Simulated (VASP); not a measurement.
Input of a VASP 6.6.1 run:

File INCAR:

```
SYSTEM = BN
PREC     = Accurate       ! precision mode
ENCUT    = 520            ! plane-wave cutoff, eV
EDIFF    = 1E-6           ! SCF threshold, eV
ISMEAR   = -1             ! smearing method
SIGMA    = 0.05           ! smearing width, eV
LREAL    = Auto         
LASPH    = .TRUE.         ! aspherical terms in the spheres
NELM     = 120            ! most SCF steps
ALGO     = Normal         ! electronic algorithm
ISIF     = 2              ! what is computed and relaxed
LWAVE    = .FALSE.        ! write WAVECAR
LCHARG   = .FALSE.        ! write CHGCAR
GGA      = PE             ! functional
NBANDS   = 86             ! bands
GGA_COMPAT= .FALSE.      
NELMDL   = -8
```

The input KPOINTS:

```
regular mesh
0
G
  1 1 1
  0 0 0
```

Contents of POSCAR:

```
BN
1.0
   10.0399999688      0.0000000000      0.0000000000
   -5.0199999844      8.6948950270      0.0000000000
    0.0000000000      0.0000000000     11.0000000000
B N
16 16
Direct
    0.0000000000      0.0000000000      0.0909091000
    0.0000000000      0.2500000000      0.0909091000
    0.0000000000      0.5000000000      0.0909091000
    0.0000000000      0.7500000000      0.0909091000
    0.2500000000      0.0000000000      0.0909091000
    0.2500000000      0.2500000000      0.0909091000
    0.2500000000      0.5000000000      0.0909091000
    0.2500000000      0.7500000000      0.0909091000
    0.5000000000      0.0000000000      0.0909091000
    0.5000000000      0.2500000000      0.0909091000
    0.5000000000      0.5000000000      0.0909091000
    0.5000000000      0.7500000000      0.0909091000
    0.7500000000      0.0000000000      0.0909091000
    0.7500000000      0.2500000000      0.0909091000
    0.7500000000      0.5000000000      0.0909091000
    0.7500000000      0.7500000000      0.0909091000
    0.1666666667      0.0833333333      0.0909091000
    0.1666666667      0.3333333333      0.0909091000
    0.1666666667      0.5833333333      0.0909091000
    0.1666666667      0.8333333333      0.0909091000
    0.4166666667      0.0833333333      0.0909091000
    0.4166666667      0.3333333333      0.0909091000
    0.4166666667      0.5833333333      0.0909091000
    0.4166666667      0.8333333333      0.0909091000
    0.6666666667      0.0833333333      0.0909091000
    0.6666666667      0.3333333333      0.0909091000
    0.6666666667      0.5833333333      0.0909091000
    0.6666666667      0.8333333333      0.0909091000
    0.9166666667      0.0833333333      0.0909091000
    0.9166666667      0.3333333333      0.0909091000
    0.9166666667      0.5833333333      0.0909091000
    0.9166666667      0.8333333333      0.0909091000
```

Potentials or basis: VASP PAW PBE potentials, release 64 (B, N).

Launch:

```sh
$ cat potpaw_PBE.64/B/POTCAR potpaw_PBE.64/N/POTCAR > POTCAR
$ mpirun -np 1 vasp_gam > vasp.out
```

(1) Estimate the band gap on the k mesh.

Results:

(1) 5.51 eV.

Caveat: the k points lie up to 0.72 Å⁻¹ apart.

The PBE single point behind this (32 atoms in its input) took 2.4 min of wall time on one MPI rank of Intel Xeon 6975P-C (Granite Rapids). The host was shared, so the time is rough.
